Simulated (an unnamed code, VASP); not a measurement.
# Two plane-wave programs on As

INCAR

```
ALGO = Normal
DIPOL = 0.5 0.5 0.382
EDIFF = 1E-6
ENCUT = 400
GGA = PE
GGA_COMPAT = F
IDIPOL = 3
ISIF = 2
ISMEAR = 0
IVDW = 12
LASPH = T
LCHARG = F
LDIPOL = T
LREAL = F
LWAVE = F
NBANDS = 38
NELM = 120
NELMDL = -8
PREC = Accurate
SIGMA = 0.05
```

KPOINTS

```
k-points
0
Gamma
  9 9 1
```

The input POSCAR:

```
As
1.0
    3.5713380906      0.0000000000      0.0000000000
   -1.7856690453      3.0928695120      0.0000000000
    0.0000000000      0.0000000000     20.2952802043
As
4
Direct
    0.3333333333      0.6666666667      0.2905917062
    0.6666666667      0.3333333333      0.2217264287
    1.0000000000      0.3333333333      0.5427508314
    0.6666666667      0.6666666667      0.4738855539
```

Input for the unnamed code:

```yaml
crystal:
  lattice:
    - [3.5713380906, 0.0, 0.0]
    - [-1.7856690453, 3.092869512, 0.0]
    - [0.0, 0.0, 20.2952802043]
  atoms:
    - { symbol: As, position: [0.3333333333, 0.6666666667, 0.2905917062] }
    - { symbol: As, position: [0.6666666667, 0.3333333333, 0.2217264287] }
    - { symbol: As, position: [1.0, 0.3333333333, 0.5427508314] }
    - { symbol: As, position: [0.6666666667, 0.6666666667, 0.4738855539] }
basis:
  ecutwfc: 420
kpoints:
  mp_grid: { grid: [9, 9, 1] }
hamiltonian:
  xc: pbe
  dispersion: d3bj
scf:
  occupations: { method: gaussian, width: 0.05 }
output:
  forces: true
  eigenvalues: true
efield:
  axis: 3
  dipole_correction: true
  ramp_width: 0.04
```

Alike in both runs: task single point; functional PBE; dispersion D3(BJ); k mesh 9 × 9 × 1; occupations gaussian, width 0.05 eV; no spin polarisation.

```csv
,VASP,unnamed code
version,VASP 6.6.1,unnamed code
potentials or method,"VASP PAW PBE potentials, release 64 (As_d)","scalar-relativistic, plane waves, PAW"
plane-wave cutoff (eV),400,420
valence electrons in the cell,60,60
```

The unnamed code gave:

| Item | Value |
| --- | --- |
| gap on the k mesh at the Fermi level (eV) | 1.27 |
| least direct gap on the mesh (eV) | 1.78 |
| rms of the force components (eV/Å) | 0.023 |

Question: What did VASP give for the same quantities?

Answer: gap on the k mesh at the Fermi level (eV): 1.27; least direct gap on the mesh (eV): 1.77; rms of the force components (eV/Å): 0.033.

Atom by atom the forces differ by 0.015 eV/Å (rms over components).

Cost of the runs:

|  | unnamed code | VASP |
| --- | --- | --- |
| wall time | 19 s | not given |
| run on | 1 thread | 1 core |
| processor | Intel Xeon 6975P-C (Granite Rapids) | Intel Xeon 6975P-C (Granite Rapids) |
| launch command | `dft run input.yaml --threads 1 --pin off --max-ram 3072MiB --backend cpu --events-out ev --progress --plain --runs-dir out` | `mpirun -np 1 vasp_std > vasp.out` |

Each time is that of a single run on a shared host, so it is rough. A time includes anything else that the run computed. The unnamed code was a development build.
